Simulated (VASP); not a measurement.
# Si11O24 (a cell with a defect) in VASP: single point with r2SCAN

Aim: the single point of Si11O24 (a cell with a defect) with r2SCAN.

Program: VASP 6.6.1. These are calculated values, not measurements. Logs are shortened: lines on timing, memory, paths and dates and some standing lists are left out, and cuts for length are marked.

## 1. The cell of the first run

The cell holds a defect, 35 atoms: a = 7.454 Å, b = 7.454 Å, c = 10.042 Å, α = 70.32°, β = 70.32°, γ = 71.37°.

## 2. Single point, r2SCAN, collinear spin

Contents of POSCAR:

```
Si11O24
1.0
   -2.5104095144      4.3481568267      5.5092742089
    5.0208190287      0.0000000000      5.5092742089
    5.0208190287      8.6963136534      0.0000000000
Si O
11 24
Direct
    0.4017934738      0.9146684427      0.0410049708
    0.8829961290      0.4480058796      0.2679335707
   -0.0085255788      0.0019943239      0.2662151568
    0.5042705309      0.4899998975      0.0099593385
    0.0873967327      0.5659976383      0.4488125236
    0.5871783224      0.0594502452      0.2124126450
    0.4046141909      0.9411682551      0.5544970407
    0.9073571760      0.4225646093      0.7781463556
    0.0020612472     -0.0029278755      0.7600050442
    0.1165966968      0.5638123117      0.9302851546
    0.6041170431      0.0914352221      0.7134684319
    0.0352500365      0.5015962397      0.3273225882
    0.5532031008      0.9635548768      0.1014409620
    0.0428352457      0.8116930431      0.3959458127
    0.5509455947      0.2957792459      0.1394924587
    0.1797930405      0.0116341235      0.1222314082
    0.6683293186      0.5670576670      0.3131909214
    0.3015305075      0.4554967782      0.4606858200
    0.8171335070      0.9812138899      0.2120999047
    0.4249015520      0.6795097358      0.0776172858
    0.9290059614      0.2018098711      0.3171851229
    0.4417799135      0.0158270982      0.3725032669
    0.9686487005      0.4954630463      0.0867955556
    0.0789056206      0.4751346690      0.8176603012
    0.5519565541      1.0375532112      0.5872280185
    0.0803440698      0.8028476832      0.8832405566
    0.6181450425      0.3028625195      0.6951348971
    0.1696178933      0.0542731495      0.6111820663
    0.7007814072      0.5178832079      0.8804390615
    0.3369479053      0.4679855746      0.9517924029
    0.8235553663      0.9427408258      0.7335312570
    0.4235268747      0.7169261193      0.6285923701
    0.9379532341      0.1833312845      0.8326675716
    0.4402616184      0.0042563077      0.8669460759
    0.9205896988      0.5239749545      0.6074680345
```

Contents of INCAR.step1:

```
  ALGO = Normal
  EDIFF = 1E-5
  ENCUT = 580
  GGA = PE
  GGA_COMPAT = False
  ISMEAR = -1
  ISPIN = 2
  LASPH = True
  LCHARG = False
  LREAL = Auto
  LWAVE = True
  MAGMOM = 0 0 0 0 0 0 0 0 0 0 0 0.05 0 0 0 0 0.17 0.27 0 0 0 0 0 0 0.01 0 0.11 0.01 0 0 0.01 0.18 0 0 0.01
  NBANDS = 121
  NELECT = 191.0
  NELM = 200
  NUPDOWN = 1.0
  PREC = Accurate
  SIGMA = 0.01
```

Contents of INCAR.step2:

```
  ALGO = Normal
  EDIFF = 1E-6
  ENCUT = 580
  GGA_COMPAT = False
  ISIF = 2
  ISMEAR = -1
  ISPIN = 2
  ISTART = 1
  LASPH = True
  LCHARG = False
  LMIXTAU = True
  LORBIT = 11
  LREAL = Auto
  LWAVE = False
  MAGMOM = 0 0 0 0 0 0 0 0 0 0 0 0.05 0 0 0 0 0.17 0.27 0 0 0 0 0 0 0.01 0 0.11 0.01 0 0 0.01 0.18 0 0 0.01
  METAGGA = R2SCAN
  NBANDS = 121
  NELECT = 191.0
  NELM = 200
  NUPDOWN = 1.0
  PREC = Accurate
  SIGMA = 0.01
```

Contents of KPOINTS:

```
Automatic mesh
0
Gamma
  1 1 1
  0.25 0.25 0.25
```

Potentials or basis: VASP PAW PBE potentials, release 64 (Si, O).

Launch:

```console
cat potpaw_PBE.64/Si/POTCAR potpaw_PBE.64/O/POTCAR > POTCAR
cp INCAR.step1 INCAR
mpirun -np 1 vasp_std > vasp.out
cp INCAR.step2 INCAR
mpirun -np 1 vasp_std > vasp.out
```

OUTCAR:

```text
EDIFF = 1E-6
   ENCUT = 580
   ISIF = 2
   ISMEAR = -1
   ISPIN = 2
   ISTART = 1
   LASPH = True
   LORBIT = 11
   LREAL = Auto
   METAGGA = R2SCAN
   NELECT = 191.0
   NELM = 200
   NUPDOWN = 1.0
   PREC = Accurate

 ion  position               nearest neighbor table
   1  0.402  0.915  0.041-  34 1.61  13 1.63  16 1.63  20 1.63   4 3.11  11 3.14   6 3.14
   2  0.883  0.448  0.268-  17 1.56  12 1.65  23 1.66  21 1.68
   3  0.991  0.002  0.266-  14 1.61  21 1.61  19 1.63  16 1.64   6 3.11   5 3.13
   4  0.504  0.490  0.010-  29 1.62  30 1.62  15 1.62  20 1.63  10 3.09   1 3.11   8 3.13
   5  0.087  0.566  0.449-  18 1.57  12 1.64  35 1.66  14 1.68   8 3.07   3 3.13
   6  0.587  0.059  0.212-  22 1.60  19 1.62  13 1.63  15 1.63   3 3.11   1 3.14
   7  0.405  0.941  0.554-  32 1.57  25 1.65  22 1.67  28 1.68   9 3.01  11 3.14
   8  0.907  0.423  0.778-  35 1.61  29 1.63  33 1.64  24 1.65   5 3.07   9 3.08  10 3.10   4 3.13

   9  0.002  0.997  0.760-  28 1.62  31 1.63  26 1.65  33 1.65  11 2.98   7 3.01   8 3.08  10 3.10

  10  0.117  0.564  0.930-  23 1.61  24 1.62  30 1.62  26 1.64   4 3.09   9 3.10   8 3.10
  11  0.604  0.091  0.713-  27 1.56  25 1.64  34 1.69  31 1.69   9 2.98   1 3.14   7 3.14
  12  0.035  0.502  0.327-   5 1.64   2 1.65
  13  0.553  0.964  0.101-   1 1.63   6 1.63
  14  0.043  0.812  0.396-   3 1.61   5 1.68
  15  0.551  0.296  0.139-   4 1.62   6 1.63
  16  0.180  0.012  0.122-   1 1.63   3 1.64
  17  0.668  0.567  0.313-   2 1.56
  18  0.302  0.455  0.461-   5 1.57
  19  0.817  0.981  0.212-   6 1.62   3 1.63
  20  0.425  0.680  0.078-   4 1.63   1 1.63
  21  0.929  0.202  0.317-   3 1.61   2 1.68
  22  0.442  0.016  0.373-   6 1.60   7 1.67
  23  0.969  0.495  0.087-  10 1.61   2 1.66
  24  0.079  0.475  0.818-  10 1.62   8 1.65
  25  0.552  0.038  0.587-  11 1.64   7 1.65
  26  0.080  0.803  0.883-  10 1.64   9 1.65
  27  0.618  0.303  0.695-  11 1.56
  28  0.170  0.054  0.611-   9 1.62   7 1.68
  29  0.701  0.518  0.880-   4 1.62   8 1.63
  30  0.337  0.468  0.952-   4 1.62  10 1.62
  31  0.824  0.943  0.734-   9 1.63  11 1.69
  32  0.424  0.717  0.629-   7 1.57
  33  0.938  0.183  0.833-   8 1.64   9 1.65
  34  0.440  0.004  0.867-   1 1.61  11 1.69
  35  0.921  0.524  0.607-   8 1.61   5 1.66

  LATTYP: Found a base centered monoclinic cell.
 ALAT       =    12.1085520585
 B/A-ratio  =     0.7181959999
 C/A-ratio  =     0.8293013078
 COS(beta)  =    -0.4146506539

  Lattice vectors:

 A1 = (   2.5104095144,  -4.3481568267,  -5.5092742089)
 A2 = (  -5.0208190287,   0.0000000000,  -5.5092742089)
 A3 = (   5.0208190287,   8.6963136534,   0.0000000000)

Analysis of symmetry for initial positions (statically):
=====================================================================
 Subroutine PRICEL returns:
 Original cell was already a primitive cell.

 Routine SETGRP: Setting up the symmetry group for a
 base centered monoclinic supercell.

 Subroutine GETGRP returns: Found  1 space group operations
 (whereof  1 operations were pure point group operations)
 out of a pool of  4 trial point group operations.

The static configuration has the point symmetry C_1 .

Analysis of symmetry for dynamics (positions and initial velocities):
=====================================================================
 Subroutine PRICEL returns:
 Original cell was already a primitive cell.

 Routine SETGRP: Setting up the symmetry group for a
 base centered monoclinic supercell.

 Subroutine GETGRP returns: Found  1 space group operations
 (whereof  1 operations were pure point group operations)
 out of a pool of  4 trial point group operations.

The dynamic configuration has the point symmetry C_1 .

Analysis of structural, dynamic, and magnetic symmetry:
=====================================================================
 Subroutine PRICEL returns:
 Original cell was already a primitive cell.

 Routine SETGRP: Setting up the symmetry group for a
 base centered monoclinic supercell.

 Subroutine GETGRP returns: Found  1 space group operations
 (whereof  1 operations were pure point group operations)
 out of a pool of  4 trial point group operations.

The overall configuration has the point symmetry C_1 .

[... 123 lines left out ...]
   number of dos      NEDOS =    301   number of ions     NIONS =     35
   total plane-waves  NPLWV = 288000
   dimension x,y,z NGX =    60 NGY =   60 NGZ =   80
   dimension x,y,z NGXF=   120 NGYF=  120 NGZF=  160
   ions per type =              11  24
   NGX,Y,Z   is equivalent  to a cutoff of  13.38, 13.38, 13.24 a.u.
   NGXF,Y,Z  is equivalent  to a cutoff of  26.76, 26.76, 26.49 a.u.
 SYSTEM =  unknown system
   PREC   = accura    normal or accurate (medium, high low for compatibility)
   ISTART =      1    job   : 0-new  1-cont  2-samecut
   ICHARG =      0    charge: 1-file 2-atom 10-const
   ISPIN  =      2    spin polarized calculation?
   LNONCOLLINEAR =      F non collinear calculations
   LSORBIT =      F    spin-orbit coupling
   LASPH  =      T    aspherical Exc in radial PAW
   ENCUT  =  580.0 eV  42.63 Ry    6.53 a.u.  14.64 14.64 19.72*2*pi/ulx,y,z
   NELM   =    200;   NELMIN=  2; NELMDL=  0     # of ELM steps
   EDIFF  = 0.1E-05   stopping-criterion for ELM
   LREAL  =      T    real-space projection
   EDIFFG = 0.1E-04   stopping-criterion for IOM
   NSW    =      0    number of steps for IOM
   IBRION =     -1    ionic relax: 0-MD 1-quasi-New 2-CG
   NFREE  =      0    steps in history (QN), initial steepest desc. (CG)
   ISIF   =      2    stress and relaxation
   ISYM   =      2    0-nonsym 1-usesym 2-fastsym
   POTIM  = 0.5000    time-step for ionic-motion
   TEBEG  =    0.0;   TEEND  =   0.0 temperature during run
   PSTRESS=    0.0 pullay stress
   NELECT =     191.0000    total number of electrons
   NUPDOWN=       1.0000    fix difference up-down
   EMIN   =  10.00;   EMAX   =-10.00  energy-range for DOS
   EFERMI =   0.00;   METHOD = LEGACY
   ISMEAR =    -1;   SIGMA  =   0.01  broadening in eV -4-tet -1-fermi 0-gaus
   EFERMI_NEDOS =   21; number of points for ismear=-14 and -15
   IALGO  =     38    algorithm
   IMIX   =      4    mixing-type and parameters
     AMIX     =   0.40;   BMIX     =  1.00
     AMIX_MAG =   1.60;   BMIX_MAG =  1.00
  volume/ion in A,a.u.               =      13.75        92.76
  Fermi-wavevector in a.u.,A,eV,Ry     =   1.203209  2.273736 19.697331  1.447713
  Thomas-Fermi vector in A             =   2.338969
   LORBIT       =     11    0 simple, 1 ext, 2 COOP (PROOUT), +10 PAW based schemes
   METAGGA = R2SCAN    functional components
   LHFCALC =     F    Hartree Fock is set to
   AEXX    =    0.0000 exact exchange contribution
   IVDW    =     0    specifies the selected vdW correction
   LEPSILON=     F    determine dielectric tensor
   LRPA    =     F    only Hartree local field effects (RPA)
 spin polarized calculation
  energy-cutoff  :      580.00
  volume of cell :      481.10
 maximum number of plane-waves:     15266
 NGX is ok and might be reduce to    60

 number of electron     191.0000007 magnetization       1.0000000

 Free energy of the ion-electron system (eV)
  ---------------------------------------------------
  ext. energy  EPLUGINS =         0.00000000
  ---------------------------------------------------
  free energy    TOTEN  =      -327.26578918 eV

  energy without entropy =     -327.26574680  energy(sigma->0) =     -327.26576799

 E-fermi :   1.8159     XC(G=0):  -9.3827

 val. band max:        1.7319621729   @ k =   0.2500   0.2500   0.2500
 cond. band min:       1.8999048406   @ k =   0.2500   0.2500   0.2500
 fundamental gap:      0.1679426677
 Fermi energy:         1.6913012628

 spin component 1

 k-point     1 :       0.2500    0.2500    0.2500
  band No.  band energies     occupation
      1     -20.9164      1.00000
      2     -20.5460      1.00000
      3     -20.3030      1.00000
      4     -20.2469      1.00000
      5     -20.0916      1.00000
      6     -19.8357      1.00000
[... 99 lines left out ...]
    106       9.4725      0.00000
    107       9.5255      0.00000
 Fermi energy:         1.8159336423

 spin component 2

 k-point     1 :       0.2500    0.2500    0.2500
  band No.  band energies     occupation
      1     -20.9152      1.00000
      2     -20.5448      1.00000
      3     -20.3015      1.00000
      4     -20.2439      1.00000
      5     -20.0868      1.00000
      6     -19.8235      1.00000
[... 99 lines left out ...]
    106       9.4804      0.00000
    107       9.5358      0.00000
 [bands above 107 left out]

------------------------ aborting loop because EDIFF is reached ----------------------------------------

  FORCE on cell =-STRESS in cart. coord.  units (eV):
  Direction    XX          YY          ZZ          XY          YZ          ZX
  --------------------------------------------------------------------------------------
  -------------------------------------------------------------------------------------
  Total        9.7451925      8.2138539      6.4545565     -2.2990746      0.3841784     -3.3319402
  in kB       32.4538971     27.3541616     21.4952668     -7.6564860      1.2794090    -11.0961836
  external PRESSURE =      27.1011085 kB  Pullay stress =       0.0000000 kB

 VOLUME and BASIS-vectors are now :
 -----------------------------------------------------------------------------
  energy-cutoff  :      580.00
  volume of cell :      481.10
      direct lattice vectors                 reciprocal lattice vectors
    -2.510409514  4.348156827  5.509274209    -0.099585346  0.057495626  0.090756056
     5.020819029  0.000000000  5.509274209     0.099585346 -0.057495626  0.090756056
     5.020819029  8.696313653  0.000000000     0.049792673  0.086243439 -0.045378028

 POSITION                                       TOTAL-FORCE (eV/Angst)
 -----------------------------------------------------------------------------------
      3.78960      2.10365      7.25275        -0.006403      0.007685     -0.020054
      1.37792      6.16944      7.33286        -0.037974     -0.033627      0.008956
     -1.14238      6.62618      5.47329        -0.013378     -0.045463      0.007071
      1.24428      2.27926      5.47771        -0.002084      0.021013      0.018499
      4.87578      4.28303      3.59973         0.225745     -0.160642     -0.152200
     -0.10908      4.40035      3.56245        -0.070321     -0.012375      0.039140
[... 27 lines left out ...]
      3.26891      9.45356      2.44897        -0.098435      0.213312      0.164264
      3.36971      9.28560      7.95850        -0.246491      0.223121      0.193750
 -----------------------------------------------------------------------------------
    total drift:                               -0.019796      0.013546      0.010243

  FREE ENERGIE OF THE ION-ELECTRON SYSTEM (eV)
  ---------------------------------------------------
  free  energy   TOTEN  =      -327.2657891762 eV

  energy  without entropy=     -327.2657468005  energy(sigma->0) =     -327.26576799

 total charge

# of ion       s       p       d       tot
------------------------------------------
    1        0.633   0.995   0.000   1.628
    2        0.650   0.997   0.000   1.647
    3        0.633   0.991   0.000   1.624
    4        0.632   0.995   0.000   1.627
    5        0.649   0.993   0.000   1.642
    6        0.630   0.989   0.000   1.620
[... 27 lines left out ...]
   34        1.553   3.707   0.000   5.260
   35        1.554   3.709   0.000   5.264
--------------------------------------------------
tot         44.402  99.126   0.000 143.528

 magnetization (x)

# of ion       s       p       d       tot
------------------------------------------
    1       -0.000  -0.000   0.000  -0.000
    2       -0.002  -0.005   0.000  -0.007
    3       -0.000  -0.000   0.000  -0.000
    4       -0.000  -0.000   0.000  -0.000
    5       -0.003  -0.005   0.000  -0.008
    6       -0.000  -0.000   0.000  -0.000
[... 27 lines left out ...]
   34       -0.000  -0.000   0.000  -0.000
   35        0.000   0.006   0.000   0.006
--------------------------------------------------
tot          0.005   0.824   0.000   0.829
```

Run time: 14 min. Hardware: 1 thread of Oxide Virtual Turin-like, shared host; peak memory 0.97 GiB.

What came out:

| Item | Value |
| --- | --- |
| Free energy | -327.2658 eV |
| Largest force | 0.493 eV/Å |
| Net moment | 1.00 μB per cell |
| Site moments | Si -0.00, -0.01, +0.00 (each value once); O +0.05, -0.00, +0.00, +0.18, +0.28, +0.01, +0.11, +0.19 (each value once) μB |
| Valence electrons inside the program's atomic spheres | Si 1.63, 1.65, 1.62, 1.64, 1.60 (each value once); O 5.25, 5.28, 5.26, 5.07, 5.04, 5.27, 5.09, 5.29, 5.24 (each value once) |

Forces on the atoms (eV/Å):
```
Si  -0.006  0.008 -0.020
Si  -0.038 -0.034  0.009
Si  -0.013 -0.045  0.007
Si  -0.002  0.021  0.018
Si   0.226 -0.161 -0.152
Si  -0.070 -0.012  0.039
Si   0.044 -0.098  0.120
Si   0.101  0.015 -0.006
Si   0.059  0.064 -0.020
Si  -0.099  0.056  0.006
Si   0.045 -0.010  0.000
O    0.158  0.106 -0.044
O    0.224 -0.056 -0.116
O   -0.225 -0.189 -0.097
O   -0.144 -0.143 -0.081
O   -0.062  0.216 -0.118
O   -0.404  0.126  0.221
O    0.185 -0.218 -0.158
O    0.272  0.096  0.064
O   -0.092 -0.220  0.155
O   -0.092 -0.234  0.091
O   -0.109  0.151  0.123
O    0.005  0.135  0.102
O    0.286  0.018 -0.132
O    0.122  0.079 -0.252
O   -0.171 -0.236 -0.115
O   -0.314  0.124 -0.359
O   -0.120  0.308 -0.171
O   -0.128  0.093 -0.181
O    0.294  0.043  0.086
O    0.277  0.029  0.252
O    0.258 -0.174  0.252
O   -0.120 -0.291  0.119
O   -0.098  0.213  0.164
O   -0.246  0.223  0.194
```

Caveat: the k points lie up to 0.92 Å⁻¹ apart, too coarse for converged energies, forces and pressures; the cell carries a net charge on a neutralising background, which shifts energy and pressure; the cell is charged against a uniform background, so pressure and absolute levels hang on convention; the PAW data sets were made with another functional, which shifts forces and pressure a little; the total moment is fixed, so each spin has its own Fermi level and the state may be an excited one.
